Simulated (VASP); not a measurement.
# Ag (P6_3/mmc) in VASP: further runs, part 2 of 2

VASP 6.6.1. Earlier steps stand in the parts before.

## (4) Relaxation of cell and atoms, PBE

Input file INCAR:

```
SYSTEM = Ag
PREC = Accurate
ENCUT = 600
EDIFF = 1E-6
ISMEAR = 0
SIGMA = 0.1
LREAL = .FALSE.
LASPH = .TRUE.
NELM = 80
ALGO = Normal
ISIF = 3
LWAVE = .FALSE.
LCHARG = .FALSE.
GGA = PE
IBRION = 2
NSW = 80
EDIFFG = -0.05
```

Input file KPOINTS:

```
regular mesh
0
G
  12 12 2
  0 0 0
```

Input file POSCAR:

```
Ag
1.0
    2.7357239291      0.0000000000      0.0000000000
   -1.3678619646      2.3692064203      0.0000000000
    0.0000000000      0.0000000000      8.9376459195
Ag
4
Direct
    0.0000000000      0.0000000000      0.0000000000
    0.3333333333      0.6666666667      0.2500000000
    0.0000000000      0.0000000000      0.5000000000
    0.6666666667      0.3333333333      0.7500000000
```

Potentials or basis: VASP PAW PBE potentials, release 64 (Ag).

Started as:

```sh
$ cat potpaw_PBE.64/Ag/POTCAR > POTCAR
$ mpirun -np 1 vasp_std > vasp.out
```

OUTCAR:

```text
SYSTEM = Ag
   PREC = Accurate
   ENCUT = 600
   EDIFF = 1E-6
   ISMEAR = 0
   LREAL = .FALSE.
   LASPH = .TRUE.
   NELM = 80
   ISIF = 3
   GGA = PE
   IBRION = 2
   NSW = 80
   EDIFFG = -0.05

 ion  position               nearest neighbor table
   1  0.000  0.000  0.000-   2 2.74   4 2.74   2 2.74   4 2.74   4 2.74   2 2.74
   2  0.333  0.667  0.250-   1 2.74   3 2.74   1 2.74   3 2.74   1 2.74   3 2.74
   3  0.000  0.000  0.500-   2 2.74   4 2.74   2 2.74   4 2.74   4 2.74   2 2.74
   4  0.667  0.333  0.750-   1 2.74   3 2.74   1 2.74   3 2.74   1 2.74   3 2.74

  LATTYP: Found a hexagonal cell.
 ALAT       =     2.7357239291
 C/A-ratio  =     3.2670131019

  Lattice vectors:

 A1 = (   2.7357239291,   0.0000000000,   0.0000000000)
 A2 = (  -1.3678619646,   2.3692064203,   0.0000000000)
 A3 = (   0.0000000000,   0.0000000000,   8.9376459195)

Analysis of symmetry for initial positions (statically):
=====================================================================
 Subroutine PRICEL returns:
 Original cell was already a primitive cell.

 Routine SETGRP: Setting up the symmetry group for a
 hexagonal supercell.

 Subroutine GETGRP returns: Found 24 space group operations
 (whereof 12 operations were pure point group operations)
 out of a pool of 24 trial point group operations.

The static configuration has the point symmetry D_3d.
 The point group associated with its full space group is D_6h.

Analysis of symmetry for dynamics (positions and initial velocities):
=====================================================================
 Subroutine PRICEL returns:
 Original cell was already a primitive cell.

 Routine SETGRP: Setting up the symmetry group for a
 hexagonal supercell.

 Subroutine GETGRP returns: Found 24 space group operations
 (whereof 12 operations were pure point group operations)
 out of a pool of 24 trial point group operations.

The dynamic configuration has the point symmetry D_3d.
 The point group associated with its full space group is D_6h.

 Subroutine INISYM returns: Found 24 space group operations
 (whereof 12 operations are pure point group operations),
 and found     1 'primitive' translations

----------------------------------------------------------------------------------------

                                     Primitive cell

  volume of cell :      57.9293

  direct lattice vectors                    reciprocal lattice vectors
     2.735723929  0.000000000  0.000000000     0.365533960  0.211041130  0.000000000
    -1.367861965  2.369206420  0.000000000     0.000000000  0.422082260  0.000000000
     0.000000000  0.000000000  8.937645919     0.000000000  0.000000000  0.111886285

  length of vectors
     2.735723929  2.735723929  8.937645919     0.422082260  0.422082260  0.111886285

  position of ions in fractional coordinates (direct lattice)
     0.000000000  0.000000000  0.000000000
     0.333333333  0.666666667  0.250000000
     0.000000000  0.000000000  0.500000000
     0.666666667  0.333333333  0.750000000

  ion indices of the primitive-cell ions
   primitive index   ion index
                 1           1
                 2           2
                 3           3
                 4           4

----------------------------------------------------------------------------------------

 KPOINTS: regular mesh

Automatic generation of k-mesh.
 Grid dimensions read from file:
 generate k-points for:   12   12    2

 Generating k-lattice:

  Cartesian coordinates                     Fractional coordinates (reciprocal lattice)
     0.030461163  0.017586761  0.000000000     0.083333333 -0.000000000  0.000000000
     0.000000000  0.035173522  0.000000000     0.000000000  0.083333333  0.000000000
     0.000000000  0.000000000  0.055943143     0.000000000  0.000000000  0.500000000

  Length of vectors
     0.035173522  0.035173522  0.055943143

  Shift w.r.t. Gamma in fractional coordinates (k-lattice)
     0.000000000  0.000000000  0.000000000

 Subroutine IBZKPT returns following result:
 ===========================================

 Found     38 irreducible k-points:

 Following reciprocal coordinates:
            Coordinates               Weight
  0.000000  0.000000  0.000000      1.000000
  0.083333 -0.000000  0.000000      6.000000
  0.166667  0.000000  0.000000      6.000000
  0.250000  0.000000  0.000000      6.000000
  0.333333  0.000000  0.000000      6.000000
  0.416667  0.000000  0.000000      6.000000
[... 16 lines left out ...]
  0.250000  0.000000  0.500000      6.000000
  0.333333  0.000000  0.500000      6.000000
 [... further k-points ...]
   k-points           NKPTS =     38   k-points in BZ     NKDIM =     38   number of bands    NBANDS=     26
   number of dos      NEDOS =    301   number of ions     NIONS =      4
   total plane-waves  NPLWV =  41472
   dimension x,y,z NGX =    24 NGY =   24 NGZ =   72
   dimension x,y,z NGXF=    48 NGYF=   48 NGZF=  144
   ions per type =               4
   NGX,Y,Z   is equivalent  to a cutoff of  14.58, 14.58, 13.39 a.u.
   NGXF,Y,Z  is equivalent  to a cutoff of  29.17, 29.17, 26.78 a.u.
 SYSTEM =  Ag
   PREC   = accura    normal or accurate (medium, high low for compatibility)
   ISTART =      0    job   : 0-new  1-cont  2-samecut
   ICHARG =      2    charge: 1-file 2-atom 10-const
   ISPIN  =      1    spin polarized calculation?
   LNONCOLLINEAR =      F non collinear calculations
   LSORBIT =      F    spin-orbit coupling
   LASPH  =      T    aspherical Exc in radial PAW
   ENCUT  =  600.0 eV  44.10 Ry    6.64 a.u.   5.46  5.46 17.85*2*pi/ulx,y,z
   NELM   =     80;   NELMIN=  2; NELMDL= -5     # of ELM steps
   EDIFF  = 0.1E-05   stopping-criterion for ELM
   LREAL  =      F    real-space projection
   EDIFFG = -.5E-01   stopping-criterion for IOM
   NSW    =     80    number of steps for IOM
   IBRION =      2    ionic relax: 0-MD 1-quasi-New 2-CG
   NFREE  =      1    steps in history (QN), initial steepest desc. (CG)
   ISIF   =      3    stress and relaxation
   ISYM   =      2    0-nonsym 1-usesym 2-fastsym
   POTIM  = 0.5000    time-step for ionic-motion
   TEBEG  =    0.0;   TEEND  =   0.0 temperature during run
   PSTRESS=    0.0 pullay stress
   NELECT =      44.0000    total number of electrons
   NUPDOWN=      -1.0000    fix difference up-down
   EMIN   =  10.00;   EMAX   =-10.00  energy-range for DOS
   EFERMI =   0.00;   METHOD = LEGACY
   ISMEAR =     0;   SIGMA  =   0.10  broadening in eV -4-tet -1-fermi 0-gaus
   EFERMI_NEDOS =   21; number of points for ismear=-14 and -15
   IALGO  =     38    algorithm
   IMIX   =      4    mixing-type and parameters
     AMIX     =   0.40;   BMIX     =  1.00
     AMIX_MAG =   1.60;   BMIX_MAG =  1.00
  volume/ion in A,a.u.               =      14.48        97.73
  Fermi-wavevector in a.u.,A,eV,Ry     =   1.493687  2.822659 30.355972  2.231101
  Thomas-Fermi vector in A             =   2.606056
   LORBIT       =      0    0 simple, 1 ext, 2 COOP (PROOUT), +10 PAW based schemes
   GGA     = PE    functional components
   LHFCALC =     F    Hartree Fock is set to
   AEXX    =    0.0000 exact exchange contribution
   IVDW    =     0    specifies the selected vdW correction
   LEPSILON=     F    determine dielectric tensor
   LRPA    =     F    only Hartree local field effects (RPA)
 conjugate gradient relaxation of ions
 non-spin polarized calculation
 Gauss-broadening in eV      SIGMA  =   0.10
  energy-cutoff  :      600.00
  volume of cell :       57.93
 maximum number of plane-waves:      1980
 NGX is ok and might be reduce to    24
   NGX = 11   NGY = 11   NGZ = 35

--------------------------------------- Ionic step        1  -------------------------------------------

 number of electron      44.0000003 magnetization

 Free energy of the ion-electron system (eV)
  ---------------------------------------------------
  ext. energy  EPLUGINS =         0.00000000
  ---------------------------------------------------
  free energy    TOTEN  =        -9.68748386 eV

  energy without entropy =       -9.67051905  energy(sigma->0) =       -9.67900145

 E-fermi :  10.8365     XC(G=0): -13.2135

 val. band max:       10.8183817973   @ k =   0.2500   0.2500   0.5000
 cond. band min:      10.8457744191   @ k =   0.0833  -0.0000   0.0000
 fundamental gap:      0.0273926219
 Fermi energy:        10.8364601448

 k-point     1 :       0.0000    0.0000    0.0000
  band No.  band energies     occupation
      1       1.8689      2.00000
      2       3.3661      2.00000
      3       3.4133      2.00000
      4       3.4274      2.00000
      5       5.4144      2.00000
      6       5.4144      2.00000
[... 798 lines left out ...]
  energy  without entropy=      -10.8354209054  energy(sigma->0) =      -10.83871838

--------------------------------------- Ionic step        4  -------------------------------------------

 number of electron      44.0000009 magnetization

 Free energy of the ion-electron system (eV)
  ---------------------------------------------------
  ext. energy  EPLUGINS =         0.00000000
  ---------------------------------------------------
  free energy    TOTEN  =       -10.84232429 eV

  energy without entropy =      -10.83552421  energy(sigma->0) =      -10.83892425

 E-fermi :   7.6550     XC(G=0): -11.9227

 val. band max:        7.5402185928   @ k =   0.3333   0.1667   0.5000
 cond. band min:       7.6805440099   @ k =   0.5000   0.0000   0.0000
 fundamental gap:      0.1403254171
 Fermi energy:         7.6549503736

 k-point     1 :       0.0000    0.0000    0.0000
  band No.  band energies     occupation
      1       0.3595      2.00000
      2       1.6808      2.00000
      3       1.6897      2.00000
      4       1.6907      2.00000
      5       3.1379      2.00000
      6       3.1379      2.00000
[... 718 lines left out ...]
  FREE ENERGIE OF THE ION-ELECTRON SYSTEM (eV)
  ---------------------------------------------------
  free  energy   TOTEN  =       -10.8423242948 eV

  energy  without entropy=      -10.8355242122  energy(sigma->0) =      -10.83892425

 reached required accuracy - stopping structural energy minimisation
```

CONTCAR:

```text
Ag
   1.00000000000000
     2.9368993855028145   -0.0000000000042456   -0.0000000000000000
    -1.4684496928087609    2.5434294761557159    0.0000000000000000
    -0.0000000000000000    0.0000000000000000    9.5799368423657754
  Ag
     4
Direct
     0.0000000000000000    0.0000000000000000    0.0000000000000000
     0.3333333332999970    0.6666666667000030    0.2500000000000000
     0.0000000000000000    0.0000000000000000    0.5000000000000000
     0.6666666667000030    0.3333333332999970    0.7500000000000000

  0.00000000E+00  0.00000000E+00  0.00000000E+00
  0.00000000E+00  0.00000000E+00  0.00000000E+00
  0.00000000E+00  0.00000000E+00  0.00000000E+00
  0.00000000E+00  0.00000000E+00  0.00000000E+00
```

Wall time 2.2 min (1 thread of AMD EPYC 9R45 (Zen 5), shared host); peak memory 0.2 GiB.

What came out:

```
Free energy                           : -10.8423 eV
Relaxed volume                        : 17.89 Å³/atom
Relaxed cell                          : a = 2.937 Å, b = 2.937 Å, c = 9.580 Å, α = 90.00°, β = 90.00°, γ = 120.00°
Space group after relaxing (to 0.1 Å) : P6_3/mmc (No. 194)
Energy gained by relaxing             : 288.7 meV/atom
Ionic steps                           : 4
Pressure after relaxing               : 0.0 GPa
Band gap on the k mesh                : zero (bands 22 and 23 overlap by 6.32 eV)
```

Stress tensor (GPa, compression positive):
```
 0.17  0.00  0.00
 0.00  0.17  0.00
 0.00  0.00 -0.25
```

Step by step:
```tsv
step	energy change (eV)	largest force (eV/Å)	pressure (GPa)	volume (Å³)
1	0.0000	0.0000	34.33	57.93
2	-0.4970	0.0000	-10.17	88.03
3	-1.1545	0.0000	-0.33	71.86
4	-1.1548	0.0000	0.03	71.56
```

Final structure:
```
Ag
1.0
     2.93690    0.00000    0.00000
    -1.46845    2.54343    0.00000
     0.00000    0.00000    9.57994
Ag
4
Direct
  0.00000 0.00000 0.00000
  0.33333 0.66667 0.25000
  0.00000 0.00000 0.50000
  0.66667 0.33333 0.75000
```

Levels at points of the mesh, in eV from the Fermi level:
| k point | band 18 | band 19 | band 20 | band 21 | band 22 | band 23 | band 24 | band 25 | band 26 |
| --- | --- | --- | --- | --- | --- | --- | --- | --- | --- |
| (0.00, 0.00, 0.00) | -3.44 | -3.44 | -3.24 | -3.24 | -2.87 | -2.87 | -0.13 | 3.49 | 10.93 |
| (0.50, 0.00, 0.00) | -2.70 | -2.70 | -2.67 | 0.03 | 0.93 | 1.09 | 1.63 | 4.19 | 4.26 |
| (0.00, 0.00, 0.50) | -3.60 | -3.02 | -3.02 | -3.02 | -3.02 | -2.20 | -2.20 | 6.35 | 6.35 |
| (0.50, 0.00, 0.50) | -2.81 | -2.71 | -2.71 | 0.40 | 0.40 | 1.48 | 1.48 | 4.66 | 4.66 |

Caveat: the volume moved by over 15 % at a fixed basis, so the end points are rough.

## (5) Single point, PBE

This run uses another cell than the first one, of 17.86 Å³/atom.

Input file INCAR:

```
SYSTEM = Ag
PREC = Accurate
ENCUT = 520
EDIFF = 1E-6
ISMEAR = 0
SIGMA = 0.1
LREAL = .False.
LASPH = .True.
NELM = 60
ALGO = Fast
ISIF = 2
LWAVE = .False.
LCHARG = .False.
GGA = PE
NBANDS = 30
```

Input file KPOINTS:

```
regular mesh
0
Gamma
  18 18 6
  0 0 0
```

Input file POSCAR:

```
Ag
1.0
    2.9342087356      0.0000000000      0.0000000000
   -1.4671043678      2.5410993050      0.0000000000
    0.0000000000      0.0000000000      9.5801178752
Ag
4
Direct
    0.0000000000      0.0000000000      0.0000000000
    0.3333333333      0.6666666667      0.2500000000
    0.0000000000      0.0000000000      0.5000000000
    0.6666666667      0.3333333333      0.7500000000
```

Started as:

```sh
$ cat potpaw_PBE.64/Ag/POTCAR > POTCAR
$ mpirun -np 1 vasp_std > vasp.out
```

It took 3 min on 1 thread of AMD EPYC 9R45 (Zen 5), shared host; peak memory 0.33 GiB.

It converged, with:

* Free energy: -10.8668 eV
* Pressure: -0.1 GPa
* Band gap on the k mesh: zero (bands 22 and 23 overlap by 6.41 eV)

Levels at points of the mesh, in eV from the Fermi level:
```
           k point  band 19  band 20  band 21  band 22  band 23  band 24  band 25  band 26
(0.00, 0.00, 0.00)    -3.56    -3.36    -3.36    -2.99    -2.99    -0.26     3.37    10.81
(0.50, 0.00, 0.00)    -2.82    -2.79    -0.09     0.82     0.98     1.52     4.08     4.16
(0.00, 0.00, 0.50)    -3.14    -3.14    -3.14    -3.14    -2.32    -2.32     6.24     6.24
(0.50, 0.00, 0.50)    -2.83    -2.83     0.29     0.29     1.38     1.38     4.56     4.56
```

## (6) Summary

```csv
task,cell,k mesh,cutoff (eV),gap on the mesh (eV),pressure (GPa)
single point,"a = 2.736, b = 2.736, c = 8.938 Å, angles 90.0, 90.0, 120.0°, 4 atoms",6 × 6 × 2,520,none,35.0
single point,"a = 2.944, b = 2.944, c = 9.557 Å, angles 90.0, 90.0, 120.0°, 4 atoms",12 × 12 × 2,520,none,-0.2
relaxation of cell and atoms,"relaxed from a = 2.736, b = 2.736, c = 8.938 Å, angles 90.0, 90.0, 120.0°, 4 atoms",12 × 12 × 2,600,none,0.0
single point,"a = 2.934, b = 2.934, c = 9.580 Å, angles 90.0, 90.0, 120.0°, 4 atoms",18 × 18 × 6,520,none,-0.1
```

Alike in all rows: level PBE; potentials or basis VASP PAW PBE potentials, release 64 (Ag); no spin polarisation; smearing gaussian 0.1 eV.

Caveats: some runs use coarse meshes; the volume moved by over 15 % at a fixed basis, so the end points are rough (at least some runs).

Absolute energies hang on the potentials; compare differences alone.

The gap in the log of VASP goes by the Fermi energy; the results here count the filled bands.